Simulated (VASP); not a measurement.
## TiCo2: single point with PBEsol

The system is TiCo2.

```xyz
6
Lattice="0.0000 3.2763 3.1453 3.2763 0.0000 3.1453 3.2763 3.2763 0.0000" Properties=species:S:1:pos:R:3 pbc="T T T"
Ti    3.2763    3.2763    3.1453
Ti    4.9145    4.9145    4.7179
Co    0.8191    0.8191    0.7863
Co    0.8191    2.4572    2.3589
Co    2.4572    2.4572    0.7863
Co    2.4572    0.8191    2.3589
```

This cell differs from its parent crystal: strain +0.000 along x and y, -0.040 along z.

```yaml
Program: VASP 6.6.1
Task: single point
Functional: PBEsol
Potentials_or_basis: VASP PAW PBE potentials, release 64 (Ti_sv, Co)
Cutoff: 520 eV
k_mesh: 12 × 12 × 12
Occupations: gaussian, width 0.15 eV
Spin: no spin polarisation
```

```
Pressure               : 9.7 GPa
Band gap on the k mesh : zero (bands 30 and 31 overlap by 0.78 eV)
```

Stress tensor (GPa, compression positive):
```
 6.95  0.00  0.00
 0.00  6.95  0.00
 0.00  0.00 15.30
```

Levels at points of the mesh, in eV from the Fermi level:
| k point | band 28 | band 29 | band 30 | band 31 | band 32 | band 33 |
| --- | --- | --- | --- | --- | --- | --- |
| (0.00, 0.00, 0.00) | -0.68 | -0.64 | -0.53 | -0.53 | 0.86 | 0.86 |
| (0.50, 0.00, 0.00) | -0.44 | -0.36 | 0.10 | 0.14 | 0.58 | 0.60 |
| (0.50, 0.50, 0.00) | -0.72 | -0.65 | -0.65 | 0.02 | 0.02 | 1.02 |
| (0.50, 0.00, 0.50) | -0.57 | -0.54 | -0.54 | -0.04 | -0.04 | 0.94 |

It took 12 min on 1 thread of AMD EPYC 9R45 96-Core Processor (Zen 5), on a shared host, peak memory 0.44 GiB.

Caveat: the cell differs from its parent crystal (strain +0.000 along x and y, -0.040 along z); the stress differs along the axes, from 7 to 15 GPa; the PAW data sets were made with another functional, which shifts forces and pressure a little; the run has no spin polarisation. Spin polarisation is off, so any magnetic state and its effect on volume and gap are missing.
